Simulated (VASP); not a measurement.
Wanted: the native input for a VASP 6.6.1 run.

* Task: single point
* Functional: PBE
* Potentials or basis: VASP PAW PBE potentials, release 64 (Ti_sv, Si, N)
* Cutoff: 600 eV
* k mesh: 6 × 6 × 2
* Occupations: gaussian, width 0.1 eV
* Spin: collinear spin
* Starting moments: [1.0, 1.0, 1.0, 0.0, 0.0, 0.0, 0.0, 0.0] μB
* Dipole correction: no
* Further INCAR settings: ALGO = Normal; EDIFF = 1e-06; NBANDS = 44

The structure of Ti3SiN4 lies in POSCAR:

```
Ti3SiN4
1.0
    3.2725440900      0.0000000000      0.0000000000
    0.0000000000      3.2725440900      0.0000000000
    0.0000000000      0.0000000000      9.2561524700
Ti Si N
3 1 4
Direct
    0.0000000000      0.0000000000      0.7500000000
    0.5000000000      0.5000000000      0.5000000000
    0.0000000000      0.0000000000      0.2500000000
    0.5000000000      0.5000000000      0.0000000000
    0.0000000000      0.0000000000      0.5000000000
    0.5000000000      0.5000000000      0.2500000000
    0.0000000000      0.0000000000      0.0000000000
    0.5000000000      0.5000000000      0.7500000000
```

These files were run (other wordings do the same):

INCAR

```
PREC = Accurate
ENCUT = 600
EDIFF = 1E-6
ISMEAR = 0
SIGMA = 0.1
LREAL = False
LASPH = True
NELM = 200
ALGO = Normal
ISIF = 2
LWAVE = False
LCHARG = True
ISPIN = 2
MAGMOM = 1 1 1 0 0 0 0 0
LORBIT = 11
LMAXMIX = 4
GGA = PE
LELF = True
LVHAR = True
NBANDS = 44
GGA_COMPAT = False
```

KPOINTS

```
Automatic mesh
0
Gamma
  6 6 2
```

Potentials or basis: VASP PAW PBE potentials, release 64 (Ti_sv, Si, N).

The run is started by

```bash
$ cat potpaw_PBE.64/Ti_sv/POTCAR potpaw_PBE.64/Si/POTCAR potpaw_PBE.64/N/POTCAR > POTCAR
$ mpirun -np 1 vasp_std > vasp.out
```

Results of the run:

```
Pressure                                              : -36.4 GPa
Largest force                                         : 0.794 eV/Å
Band gap on the k mesh                                : zero (filled and empty bands overlap)
Net moment                                            : 0.00 μB per cell
Valence electrons inside the program's atomic spheres : Ti 9.99, 10.02 (each value once); Si 1.39; N 3.58, 3.57, 3.54 (each value once)
```

Caveat: the cell stands under tension.

Run time: 8.5 min on 1 thread of Oxide Virtual Turin-like Processor (shared host), peak memory 0.34 GiB.
